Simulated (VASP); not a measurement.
# MgI2 in VASP: a series of runs, part 2 of 2

VASP 6.6.1.

## 3. Single point, PBE+D3(BJ) (layers slid over each other)

INCAR reads:

```
SYSTEM = MgI2
  ALGO = Normal
  DIPOL = 0.5 0.5 0.404
  EDIFF = 1E-6
  ENCUT = 520
  GGA = PE
  IDIPOL = 3
  ISIF = 2
  ISMEAR = 0
  IVDW = 12
  LASPH = .TRUE.
  LCHARG = .FALSE.
  LDIPOL = .TRUE.
  LREAL = .FALSE.
  LWAVE = .FALSE.
  NBANDS = 25
  NELM = 60
  PREC = Accurate
  SIGMA = 0.05
```

KPOINTS reads:

```
k-points
0
G
  9 9 1
  0 0 0
```

POSCAR reads:

```
MgI2
1.0
    4.1311066128      0.0000000000      0.0000000000
   -2.0655533064      3.5776432724      0.0000000000
    0.0000000000      0.0000000000     24.2265084657
I Mg
4 2
Direct
    0.3333333333      0.6666666667      0.1857469477
    0.6666666667      0.3333333333      0.3245723272
    0.6666666667      1.0000000000      0.4826636182
    1.0000000000      0.6666666667      0.6214889978
    0.0000000000      0.0000000000      0.2551596374
    0.3333333333      0.3333333333      0.5520763080
```

Potentials or basis: VASP PAW PBE potentials, release 64 (I, Mg).

The run is started by

```console
cat potpaw_PBE.64/I/POTCAR potpaw_PBE.64/Mg/POTCAR > POTCAR
mpirun -np 1 vasp_std > vasp.out
```

OUTCAR:

```text
SYSTEM = MgI2
   EDIFF = 1E-6
   ENCUT = 520
   GGA = PE
   ISIF = 2
   ISMEAR = 0
   IVDW = 12
   LASPH = .TRUE.
   LREAL = .FALSE.
   NELM = 60
   PREC = Accurate
 IVDW          = 12

 ion  position               nearest neighbor table
   1  0.333  0.667  0.186-   5 2.92   5 2.92   5 2.92
   2  0.667  0.333  0.325-   5 2.92   5 2.92   5 2.92
   3  0.667  0.000  0.483-   6 2.92   6 2.92   6 2.92
   4  0.000  0.667  0.621-   6 2.92   6 2.92   6 2.92
   5  0.000  0.000  0.255-   1 2.92   1 2.92   1 2.92   2 2.92   2 2.92   2 2.92
   6  0.333  0.333  0.552-   4 2.92   3 2.92   3 2.92   3 2.92   4 2.92   4 2.92

  LATTYP: Found a hexagonal cell.
 ALAT       =     4.1311066128
 C/A-ratio  =     5.8644113397

  Lattice vectors:

 A1 = (   4.1311066128,   0.0000000000,   0.0000000000)
 A2 = (  -2.0655533064,   3.5776432724,   0.0000000000)
 A3 = (   0.0000000000,   0.0000000000,  24.2265084657)

Analysis of symmetry for initial positions (statically):
=====================================================================
 Subroutine PRICEL returns:
 Original cell was already a primitive cell.

 Routine SETGRP: Setting up the symmetry group for a
[... 191 lines left out ...]
      3     -12.8689      2.00000
      4     -12.8022      2.00000
      5      -4.7046      2.00000
      6      -4.3539      2.00000
[... 661 lines left out ...]
     24       5.3694      0.00000
     25       5.6545      0.00000

 [... further k-points ...]

------------------------ aborting loop because EDIFF is reached ----------------------------------------

 vacuum level on the upper side and lower side of the slab       (xc-potential included)        -0.138        -0.138

 Edisp (eV)   -1.59689

 E8    (eV) :    -0.7334

  FORCE on cell =-STRESS in cart. coord.  units (eV):
  Direction    XX          YY          ZZ          XY          YZ          ZX
  --------------------------------------------------------------------------------------
  -------------------------------------------------------------------------------------
  Total      -0.21251    -0.21113    -0.14608    -0.04329    -0.13317     0.08533
  in kB      -0.95089    -0.94471    -0.65367    -0.19370    -0.59589     0.38180
  external pressure =       -0.85 kB  Pullay stress =        0.00 kB

 VOLUME and BASIS-vectors are now :
 -----------------------------------------------------------------------------
  energy-cutoff  :      520.00
  volume of cell :      358.06
      direct lattice vectors                 reciprocal lattice vectors
     4.131106613  0.000000000  0.000000000     0.242065890  0.139756807  0.000000000
    -2.065553306  3.577643272  0.000000000     0.000000000  0.279513614  0.000000000
     0.000000000  0.000000000 24.226508466     0.000000000  0.000000000  0.041277099

 POSITION                                       TOTAL-FORCE (eV/Angst)
 -----------------------------------------------------------------------------------
     -0.00000      2.38510      4.50000        -0.001415      0.001020      0.014991
      2.06555      1.19255      7.86325        -0.018240      0.037280     -0.021099
      2.75407      0.00000     11.69325         0.018240     -0.037280      0.021099
     -1.37704      2.38510     15.05651         0.001415     -0.001020     -0.014991
      0.00000      0.00000      6.18163        -0.000050     -0.002985      0.006393
      0.68852      1.19255     13.37488         0.000050      0.002985     -0.006393
 -----------------------------------------------------------------------------------
    total drift:                                0.000001      0.000000     -0.000059

  FREE ENERGIE OF THE ION-ELECTRON SYSTEM (eV)
  ---------------------------------------------------
  free  energy   TOTEN  =       -17.0139351358 eV

  energy  without entropy=      -17.0139351358  energy(sigma->0) =      -17.01393514

 vacuum level on the upper side and lower side of the slab         4.797         4.797
```

stdout:

```text
POSCAR found type information on POSCAR I Mg
 POSCAR found :  2 types and       6 ions
 scaLAPACK will be used
 LDA part: xc-table for (Slater+PW92), standard interpolation
 POSCAR, INCAR and KPOINTS ok, starting setup
 FFT: planning ... GRIDC
 FFT: planning ... GRID_SOFT
 FFT: planning ... GRID
 WAVECAR not read
 entering main loop
```

It took 4.9 min on 1 thread of Intel Xeon 6975P-C (Granite Rapids), shared host; peak memory 0.64 GiB.

What came out:

```yaml
Free_energy: -17.0139 eV
Largest_force: 0.047 eV/Å
Band_gap_on_the_k_mesh: 3.55 eV (least direct gap 3.93 eV)
Dispersion_energy_per_atom: -0.266 eV
```

Forces in eV/Å, atoms in the order of the input:
```
I   -0.001  0.001  0.015
I   -0.018  0.037 -0.021
I    0.018 -0.037  0.021
I    0.001 -0.001 -0.015
Mg   0.000 -0.003  0.006
Mg   0.000  0.003 -0.006
```

Levels at points of the mesh, in eV from the valence-band top:
| k point | band 13 | band 14 | band 15 | band 16 | band 17 | band 18 | band 19 | band 20 |
| --- | --- | --- | --- | --- | --- | --- | --- | --- |
| (0.00, 0.00, 0.00) | -0.03 | -0.03 | 0.00 | 0.00 | 3.93 | 4.36 | 4.91 | 4.94 |

Caveat: the cell differs from its parent crystal (layers slid over each other); spin-orbit coupling is left out, which moves the levels of the heavy elements.

## 4. Single point, PBE+D3(BJ) (layers slid over each other)

INCAR reads:

```
SYSTEM = MgI2
PREC = Accurate
ENCUT = 520
EDIFF = 1E-6
ISMEAR = 0
SIGMA = 0.05
LREAL = .FALSE.
LASPH = .TRUE.
NELM = 60
ALGO = Normal
ISIF = 2
LWAVE = .FALSE.
LCHARG = .FALSE.
LDIPOL = .TRUE.
IDIPOL = 3
DIPOL = 0.5 0.5 0.404
GGA = PE
IVDW = 12
NBANDS = 25
```

KPOINTS reads:

```
Automatic mesh
0
G
  9 9 1
  0 0 0
```

POSCAR reads:

```
MgI2
1.0
    4.1311066128      0.0000000000      0.0000000000
   -2.0655533064      3.5776432724      0.0000000000
    0.0000000000      0.0000000000     24.2265084657
I Mg
4 2
Direct
    0.3333333333      0.6666666667      0.1857469477
    0.6666666667      0.3333333333      0.3245723272
    0.8888888889      1.0000000000      0.4826636182
    1.2222222222      0.6666666667      0.6214889978
    0.0000000000      0.0000000000      0.2551596374
    0.5555555556      0.3333333333      0.5520763080
```

The run is started by

```console
cat potpaw_PBE.64/I/POTCAR potpaw_PBE.64/Mg/POTCAR > POTCAR
mpirun -np 1 vasp_std > vasp.out
```

Run time: 4.6 min. Hardware: 1 thread of Intel Xeon 6975P-C (Granite Rapids), shared host; peak memory 0.65 GiB.

It converged, with:

| Quantity | Value |
| --- | --- |
| Free energy | -17.0318 eV |
| Largest force | 0.030 eV/Å |
| Band gap on the k mesh | 3.53 eV (least direct gap 3.92 eV) |
| Dispersion energy per atom | -0.266 eV |

Forces on the atoms (eV/Å):
```
I   -0.001  0.000  0.016
I   -0.012  0.006  0.027
I    0.012 -0.006 -0.027
I    0.001  0.000 -0.016
Mg   0.000  0.000  0.013
Mg   0.000  0.000 -0.013
```

Levels at points of the mesh, in eV from the valence-band top:
| k point | band 12 | band 13 | band 14 | band 15 | band 16 | band 17 | band 18 | band 19 | band 20 | band 21 |
| --- | --- | --- | --- | --- | --- | --- | --- | --- | --- | --- |
| (0.00, 0.00, 0.00) | -0.28 | -0.05 | -0.03 | -0.02 | 0.00 | 3.92 | 4.36 | 4.90 | 4.93 | 5.88 |

Caveat: the cell differs from its parent crystal (layers slid over each other); spin-orbit coupling is left out, which moves the levels of the heavy elements.

## 5. Overview

| cell | gap on the mesh (eV) | largest force (eV/Å) |
| --- | --- | --- |
| as given, atomic positions A | 3.55 | 0.02 |
| as given, atomic positions B | 3.55 | 0.05 |
| as given, atomic positions C | 3.53 | 0.03 |

Alike in all rows: task single point; level PBE+D3(BJ); potentials or basis VASP PAW PBE potentials, release 64 (I, Mg); no spin polarisation; k mesh 9 × 9 × 1; cutoff (eV) 520; smearing gaussian 0.05 eV.

Caveats: spin-orbit coupling is left out, which moves the levels of the heavy elements.

Absolute energies hang on the potentials; compare differences alone.
